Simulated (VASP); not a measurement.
Set up this calculation in VASP 6.6.1, as the native input.

```
Task                   : single point
Functional             : PBE
Potentials or basis    : VASP PAW PBE potentials, release 64 (Mg, Cd, O)
Cutoff                 : 600 eV
k mesh                 : 3 × 3 × 2
Occupations            : gaussian, width 0.15 eV
Spin                   : no spin polarisation
Dipole correction      : no
Further INCAR settings : ALGO = Normal; EDIFF = 1e-06; NBANDS = 26
```

The structure of Mg2CdO3 lies in POSCAR:

```
Mg2CdO3
1.0
    5.0612708476     -0.0000000034      0.0000000000
   -2.5306354209      4.3831891311      0.0000000000
    0.0000000000      0.0000000000      3.9017243031
Mg Cd O
2 1 3
Direct
    0.3333333333      0.6666666667      0.8793529957
    0.6666666667      0.3333333333      0.8793529957
    0.0000000000      0.0000000000      0.3793110908
    0.3333333333      0.6666666667      0.3793502875
    0.6666666667      0.3333333333      0.3793502875
    0.0000000000      0.0000000000      0.8793010029
```

The cell was generated, and may not be a known phase.

One way to write it, as run:

INCAR

```
SYSTEM = Mg2CdO3
ALGO = Normal
EDIFF = 1E-6
ENCUT = 600
GGA = PE
GGA_COMPAT = .False.
ISIF = 2
ISMEAR = 0
LASPH = .True.
LCHARG = .False.
LREAL = .False.
LWAVE = .False.
NBANDS = 26
NELM = 120
PREC = Accurate
SIGMA = 0.15
```

KPOINTS

```
k-points
0
Gamma
  3 3 2
  0 0 0
```

Potentials or basis: VASP PAW PBE potentials, release 64 (Mg, Cd, O).

Launch:

```sh
$ cat potpaw_PBE.64/Mg/POTCAR potpaw_PBE.64/Cd/POTCAR potpaw_PBE.64/O/POTCAR > POTCAR
$ mpirun -np 1 vasp_std > vasp.out
```

It gave:

* Pressure: 0.8 GPa
* Band gap on the k mesh: zero (bands 17 and 18 overlap by 0.34 eV)

Caveat: the k points lie up to 0.81 Å⁻¹ apart, too coarse for converged energies, forces and pressures; semilocal functionals underestimate gaps, and a narrow one can read as zero.

Wall time 17 s on 1 thread of Intel Xeon 8481C, with other jobs on the host, peak memory 0.22 GiB.
